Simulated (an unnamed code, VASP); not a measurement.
One calculation of IrO2, two programs

```
Ir O
1.0
     4.49900    0.00000    0.00000
     0.00000    4.49900    0.00000
     0.00000    0.00000    3.14600
Ir O
2 4
Direct
  0.00000 0.00000 0.00000
  0.50000 0.50000 0.50000
  0.30792 0.30792 0.00000
  0.19208 0.80792 0.50000
  0.69208 0.69208 0.00000
  0.80792 0.19208 0.50000
```

Alike in both runs: task electric field gradients; functional r2SCAN; k mesh 10 × 10 × 15; occupations fermi-dirac, width 0.05 eV; collinear spin.

|  | VASP | unnamed code |
| --- | --- | --- |
| version | VASP 6.6.1 | unnamed code |
| potentials or method | VASP PAW PBE potentials, release 64 (Ir, O) | plane-wave PAW, scalar-relativistic |
| plane-wave cutoff (eV) | 580 | 500 |
| valence electrons in the cell | 42 | 58 |

VASP gave:

| Quantity | Value |
| --- | --- |
| pressure (GPa) | 4.7 |
| traceless stress, the component that is largest in VASP (GPa) | 2.75 |
| rms of the force components (eV/Å) | 0.000 |
| net moment per atom (μB) | 0.00 |
| size of Vzz on the site where it differs most (V/Å²) | 198.0 |

**Question.** Which values does the unnamed code return?

**Answer.** Pressure (GPa): 0.4; traceless stress, the component that is largest in VASP (GPa): 1.68; rms of the force components (eV/Å): 0.011; net moment per atom (μB): 0.00; size of Vzz on the site where it differs most (V/Å²): 142.8.

VASP's potentials were made for PBE, not for r2SCAN. Atom by atom the forces differ by 0.011 eV/Å (rms over components). VASP's potentials hold 42 valence electrons a cell and the unnamed code's 58, so a difference there can come from the potentials and not from the codes. The unnamed code's warnings: seeded moment not kept, stability check not made.

Spin-orbit coupling is off throughout.

Cost of the runs:

- unnamed code: 91 s of wall time on 1 thread of an Intel Xeon 6975P-C (Granite Rapids), started by `dft run input.yaml --threads 1 --pin off --max-ram 3072MiB --backend cpu --events-out ev --progress --plain --runs-dir out`.

Each time is that of a single run on a host shared with other jobs, which can slow it. A run may also have computed things that aren't shown. The unnamed code was a development build.
